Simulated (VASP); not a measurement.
Write the native input for VASP 6.6.1 that does the following.

```yaml
Task: single point
Functional: LDA
Potentials_or_basis: VASP PAW LDA potentials, release 64 (C_h)
Cutoff: 1300 eV
k_mesh: 12 × 12 × 12
Occupations: gaussian, width 0.02 eV
Spin: no spin polarisation
Dipole_correction: no
Further_INCAR_settings: ALGO = Normal; EDIFF = 1e-06; NBANDS = 11
```

The structure of C lies in POSCAR:

```
C
1.0
    0.0000000000      1.7657234630      1.7657234630
    1.7657234630      0.0000000000      1.7657234630
    1.7657234630      1.7657234630      0.0000000000
C
2
Direct
    0.0000000000      0.0000000000      0.0000000000
    0.2500000000      0.2500000000      0.2500000000
```

These files were run (other wordings do the same):

INCAR

```
SYSTEM = C
PREC = Accurate ; ENCUT = 1300
EDIFF = 1E-6 ; ISMEAR = 0
SIGMA = 0.02 ; LREAL = .False.
LASPH = .True. ; NELM = 120
ALGO = Normal ; ISIF = 2
LWAVE = .False. ; LCHARG = .False.
GGA = CA ; NBANDS = 11
GGA_COMPAT = .False.
```

KPOINTS

```
regular mesh
0
Gamma
  12 12 12
  0 0 0
```

Potentials or basis: VASP PAW LDA potentials, release 64 (C_h).

Run with:

```console
$ cat potpaw_LDA.64/C_h/POTCAR > POTCAR
$ mpirun -np 1 vasp_std > vasp.out
```

It gave:

```json
{
 "Pressure": "1.0 GPa",
 "Band gap on the k mesh": "4.20 eV (least direct gap 5.63 eV)"
}
```

It took 39 s on 1 thread of AMD EPYC 7R43 64-Core Processor (Zen 3) (shared host), peak memory 0.12 GiB.
